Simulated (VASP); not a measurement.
# Ga (Cmce) in VASP: single point with B3LYP

Aim: the single point of Ga with B3LYP.

All numbers are computed with VASP 6.6.1; they aren't measurements. Logs are shortened: lines on timing, memory, paths and dates and some standing lists are left out, and cuts for length are marked.

### Step 1. The cell of the first run

Symmetry: Cmce, No. 64, orthorhombic system. Conventional cell: a = 4.873 Å, b = 7.947 Å, c = 4.681 Å, α = 90.00°, β = 90.00°, γ = 90.00°. Within 3.5 Å of Ga (site symmetry m) lie 7 Ga at 2.62 to 2.95 Å.

### Step 2. Single point, B3LYP

POSCAR reads:

```
Ga
1.0
    2.4364957157     -3.9734085386      0.0000000000
    2.4364957157      3.9734085386      0.0000000000
    0.0000000000      0.0000000000      4.6811933843
Ga
4
Direct
    0.8425682566      0.1574317434      0.0838959432
    0.6574317434      0.3425682566      0.5838959432
    0.1574317434      0.8425682566      0.9161040568
    0.3425682566      0.6574317434      0.4161040568
```

INCAR.step1 reads:

```
PREC = Accurate ; ENCUT = 520
EDIFF = 1E-5 ; ISMEAR = -1
SIGMA = 0.1 ; LREAL = False
LASPH = True ; NELM = 80
ALGO = Normal ; ISIF = 2
LWAVE = True ; NBANDS = 34
GGA = PE ; KPAR = 4
```

INCAR.step2 reads:

```
PREC = Accurate ; ENCUT = 520
EDIFF = 1E-7 ; ISMEAR = -1
SIGMA = 0.1 ; LREAL = False
LASPH = True ; NELM = 80
ALGO = Normal ; ISIF = 2
LWAVE = False ; LCHARG = True
GGA = B3 ; LHFCALC = True
AEXX = 0.2 ; AGGAX = 0.72
AGGAC = 0.81 ; ALDAC = 0.19
PRECFOCK = Normal ; LVHAR = True
NBANDS = 34 ; ISTART = 1
KPAR = 4
```

KPOINTS reads:

```
regular mesh
0
Gamma
  4 4 4
```

Potentials or basis: VASP PAW PBE potentials, release 64 (Ga_d).

The run is started by

```bash
$ cat potpaw_PBE.64/Ga_d/POTCAR > POTCAR
$ cp INCAR.step1 INCAR
$ mpirun -np 4 vasp_std > vasp.out
$ cp INCAR.step2 INCAR
$ mpirun -np 4 vasp_std > vasp.out
```

OUTCAR:

```text
PREC = Accurate
   ENCUT = 520
   EDIFF = 1E-7
   ISMEAR = -1
   LREAL = False
   LASPH = True
   NELM = 80
   ISIF = 2
   GGA = B3
   LHFCALC = True
   AEXX = 0.2
   PRECFOCK = Normal
   ISTART = 1

 ion  position               nearest neighbor table
   1  0.843  0.157  0.084-   3 2.62   2 2.76   2 2.76   4 2.89   4 2.89
   2  0.657  0.343  0.584-   4 2.62   1 2.76   1 2.76   3 2.89   3 2.89
   3  0.157  0.843  0.916-   1 2.62   4 2.76   4 2.76   2 2.89   2 2.89
   4  0.343  0.657  0.416-   2 2.62   3 2.76   3 2.76   1 2.89   1 2.89

  LATTYP: Found a base centered orthorhombic cell.
 ALAT       =     4.8729914314
 B/A-ratio  =     1.6307882312
 C/A-ratio  =     0.9606405942

  Lattice vectors:

 A1 = (   2.4364957157,  -3.9734085386,   0.0000000000)
 A2 = (   2.4364957157,   3.9734085386,   0.0000000000)
 A3 = (   0.0000000000,   0.0000000000,   4.6811933843)

Analysis of symmetry for initial positions (statically):
=====================================================================
 Subroutine PRICEL returns:
 Original cell was already a primitive cell.

 Routine SETGRP: Setting up the symmetry group for a
 base centered orthorhombic supercell.

 Subroutine GETGRP returns: Found  8 space group operations
 (whereof  4 operations were pure point group operations)
 out of a pool of  8 trial point group operations.

The static configuration has the point symmetry C_2h.
 The point group associated with its full space group is D_2h.

Analysis of symmetry for dynamics (positions and initial velocities):
=====================================================================
 Subroutine PRICEL returns:
 Original cell was already a primitive cell.

 Routine SETGRP: Setting up the symmetry group for a
 base centered orthorhombic supercell.

 Subroutine GETGRP returns: Found  8 space group operations
 (whereof  4 operations were pure point group operations)
 out of a pool of  8 trial point group operations.

The dynamic configuration has the point symmetry C_2h.
 The point group associated with its full space group is D_2h.

 Subroutine INISYM returns: Found  8 space group operations
 (whereof  4 operations are pure point group operations),
 and found     1 'primitive' translations

[... 96 lines left out ...]
   EDIFFG = 0.1E-05   stopping-criterion for IOM
   NSW    =      0    number of steps for IOM
   IBRION =     -1    ionic relax: 0-MD 1-quasi-New 2-CG
   NFREE  =      0    steps in history (QN), initial steepest desc. (CG)
   ISIF   =      2    stress and relaxation
   ISYM   =      3    0-nonsym 1-usesym 2-fastsym
   POTIM  = 0.5000    time-step for ionic-motion
   TEBEG  =    0.0;   TEEND  =   0.0 temperature during run
   PSTRESS=    0.0 pullay stress
   NELECT =      52.0000    total number of electrons
   NUPDOWN=      -1.0000    fix difference up-down
   EMIN   =  10.00;   EMAX   =-10.00  energy-range for DOS
   EFERMI =   0.00;   METHOD = LEGACY
   ISMEAR =    -1;   SIGMA  =   0.10  broadening in eV -4-tet -1-fermi 0-gaus
   EFERMI_NEDOS =   21; number of points for ismear=-14 and -15
   IALGO  =     38    algorithm
   IMIX   =      1    mixing-type and parameters
     AMIX     =   0.40;   BMIX     =  1.00
     AMIX_MAG =   1.60;   BMIX_MAG =  1.00
  volume/ion in A,a.u.               =      22.66       152.92
  Fermi-wavevector in a.u.,A,eV,Ry     =   1.360309  2.570611 25.176760  1.850440
  Thomas-Fermi vector in A             =   2.486982
   LORBIT       =      0    0 simple, 1 ext, 2 COOP (PROOUT), +10 PAW based schemes
   GGA     = B3    functional components
   LHFCALC =     T    Hartree Fock is set to
   PRECFOCK=normal    Normal, Fast or Accurate (Low or Medium for compatibility)
   ENCUT4O =  -1.0   cutoff for four orbital integrals eV
   NKREDX  =     1    reduce k-point grid by
   NKREDY  =     1    reduce k-point grid by
   NKREDZ  =     1    reduce k-point grid by
   AEXX    =    0.2000 exact exchange contribution
   HFSCREEN=    0.0000 screening length (either q_TF or 0.3 A-1)
   HFSCREENC=   0.0000 screening length for correlation (either q_TF or 0.3 A-1)
   ENCUTFOCK=  -1.0 apply spherical cutoff to Coloumb kernel
   IVDW    =     0    specifies the selected vdW correction
   LEPSILON=     F    determine dielectric tensor
   LRPA    =     F    only Hartree local field effects (RPA)
 non-spin polarized calculation
  energy-cutoff  :      520.00
  volume of cell :       90.64
 maximum number of plane-waves:      2467
 NGX is ok and might be reduce to    36

 number of electron      52.0000000 magnetization

 Free energy of the ion-electron system (eV)
  ---------------------------------------------------
  ext. energy  EPLUGINS =         0.00000000
  ---------------------------------------------------
  free energy    TOTEN  =       -11.37346053 eV

  energy without entropy =      -11.36620438  energy(sigma->0) =      -11.36983245

 E-fermi :   3.9086     XC(G=0):  -7.9222

 val. band max:        3.5927655882   @ k =   0.5000   0.2500   0.0000
 cond. band min:       4.1351393631   @ k =   0.0000   0.0000   0.5000
 fundamental gap:      0.5423737749
 Fermi energy:         3.9085742462

 k-point     1 :       0.0000    0.0000    0.0000
  band No.  band energies     occupation
      1     -13.6580      2.00000
      2     -13.6539      2.00000
      3     -13.6495      2.00000
      4     -13.6362      2.00000
      5     -13.5949      2.00000
      6     -13.5902      2.00000
[... 766 lines left out ...]
     33      13.0984      0.00000
     34      13.0984      0.00000

------------------------ aborting loop because EDIFF is reached ----------------------------------------

  FORCE on cell =-STRESS in cart. coord.  units (eV):
  Direction    XX          YY          ZZ          XY          YZ          ZX
  --------------------------------------------------------------------------------------
  -------------------------------------------------------------------------------------
  Total       -1.9946264     -1.2796526     -0.8178501      0.0000000     -0.0000000      0.0000000
  in kB      -35.2579210    -22.6197187    -14.4566888      0.0000000     -0.0000000      0.0000000
  external PRESSURE =     -24.1114428 kB  Pullay stress =       0.0000000 kB

 VOLUME and BASIS-vectors are now :
 -----------------------------------------------------------------------------
  energy-cutoff  :      520.00
  volume of cell :       90.64
      direct lattice vectors                 reciprocal lattice vectors
     2.436495716 -3.973408539  0.000000000     0.205212756 -0.125836544  0.000000000
     2.436495716  3.973408539  0.000000000     0.205212756  0.125836544  0.000000000
     0.000000000  0.000000000  4.681193384     0.000000000  0.000000000  0.213620741

 POSITION                                       TOTAL-FORCE (eV/Angst)
 -----------------------------------------------------------------------------------
      2.43650     -2.72233      0.39273         0.000000      0.094591     -0.014757
      2.43650     -1.25108      2.73333         0.000000     -0.094591     -0.014757
      2.43650      2.72233      4.28846         0.000000     -0.094591      0.014757
      2.43650      1.25108      1.94786         0.000000      0.094591      0.014757
 -----------------------------------------------------------------------------------
    total drift:                               -0.000000      0.000000     -0.000000

  FREE ENERGIE OF THE ION-ELECTRON SYSTEM (eV)
  ---------------------------------------------------
  free  energy   TOTEN  =       -11.3734605255 eV

  energy  without entropy=      -11.3662043759  energy(sigma->0) =      -11.36983245
```

OUTCAR.step1:

```text
PREC = Accurate
   ENCUT = 520
   EDIFF = 1E-5
   ISMEAR = -1
   LREAL = False
   LASPH = True
[... 1003 lines left out ...]
      2.43650     -1.25108      2.73333         0.000000     -0.109186     -0.001485
      2.43650      2.72233      4.28846         0.000000     -0.109186      0.001485
      2.43650      1.25108      1.94786         0.000000      0.109186      0.001485
 -----------------------------------------------------------------------------------
    total drift:                                0.000000      0.000000      0.000000

  FREE ENERGIE OF THE ION-ELECTRON SYSTEM (eV)
  ---------------------------------------------------
  free  energy   TOTEN  =       -11.6117205992 eV

  energy  without entropy=      -11.5835986996  energy(sigma->0) =      -11.59765965
```

Run time: 65 min. Hardware: 4 MPI ranks of Intel Xeon Platinum 8488C (Sapphire Rapids), shared host; peak memory 0.28 GiB.

Results:

- Free energy: -11.3735 eV
- Pressure: -2.4 GPa
- Largest force: 0.096 eV/Å
- Band gap on the k mesh: zero (bands 26 and 27 overlap by 1.93 eV)

Forces in eV/Å, atoms in the order of the input:
```
Ga   0.000  0.095 -0.015
Ga   0.000 -0.095 -0.015
Ga   0.000 -0.095  0.015
Ga   0.000  0.095  0.015
```

Caveat: the k points lie up to 0.38 Å⁻¹ apart, too coarse for converged energies and pressures of a metal; the PAW data sets were made with another functional, which shifts forces and pressure a little.

The gap in the log of VASP goes by the Fermi energy; the results here count the filled bands.